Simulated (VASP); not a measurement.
Runs of VASP 6.6.1 on BP. The structure is that of space group F-43m (No. 216), or close to it. The cells are those of the table. 

```csv
level,cell,k mesh,smearing,gap on the mesh (eV),pressure (GPa),largest force (eV/Å)
PBE,"a = 3.246 Å, angles 62.5°, 2 atoms",6 × 6 × 6,gaussian 0.01 eV,1.08,-11.0,0.03
PBE,"a = 3.176, b = 3.176, c = 3.208 Å, angles 59.7, 59.7, 60.7°, 2 atoms",10 × 10 × 10,fermi-dirac 0.02 eV,0.91,4.5,-
PBE,"a = 3.176, b = 3.176, c = 3.208 Å, angles 59.7, 59.7, 60.7°, 2 atoms",6 × 6 × 6,gaussian 0.01 eV,(c),4.7,-
PBE,"a = 3.316 Å, angles 57.9°, 2 atoms",10 × 10 × 10,fermi-dirac 0.02 eV,1.13,(b),0.03
PBE,"a = 3.316 Å, angles 57.9°, 2 atoms",6 × 6 × 6,gaussian 0.01 eV,1.13,-5.9,(d)
r2SCAN,"a = 3.208 Å, angles 60.0°, 2 atoms",10 × 10 × 10,gaussian 0.01 eV,1.45,-0.5,-
PBE,"a = 3.176 Å, angles 60.0°, 2 atoms",6 × 6 × 6,gaussian 0.01 eV,1.27,6.5,-
PBE,"a = 3.208 Å, angles 60.0°, 2 atoms",10 × 10 × 10,fermi-dirac 0.02 eV,1.24,1.0,-
PBE,"a = 3.208, b = 3.208, c = 3.176 Å, angles 60.3, 60.3, 60.7°, 2 atoms",6 × 6 × 6,gaussian 0.01 eV,1.14,(a),0.01
PBE,"a = 3.176 Å, angles 60.0°, 2 atoms",10 × 10 × 10,fermi-dirac 0.02 eV,1.20,6.3,-
r2SCAN,"a = 3.176 Å, angles 60.0°, 2 atoms",10 × 10 × 10,gaussian 0.01 eV,1.40,4.9,-
PBE,"a = 3.246 Å, angles 62.5°, 2 atoms",10 × 10 × 10,fermi-dirac 0.02 eV,1.08,-11.1,0.04
```

Alike in all rows: task single point; potentials or basis VASP PAW PBE potentials, release 64 (B, P); no spin polarisation; cutoff (eV) 520.

Fill in the values left out.

(a) 1.2; (b) -6.0; (c) 1.01; (d) 0.02.

Caveats: the PAW data sets were made with another functional, which shifts forces and pressure a little (some runs).

A k mesh can miss the band edges.

Wall-clock times with 2 atoms in the input: PBE single point (10 runs), 2.5 to 20 s each; r2SCAN single point (2 runs), 19 s each. They ran on one MPI rank of Intel Xeon 6975P-C (Granite Rapids). Launch command: `mpirun -np 1 vasp_std > vasp.out`. The times give a sense of scale, and aren't a controlled comparison. The hosts were shared with other jobs.
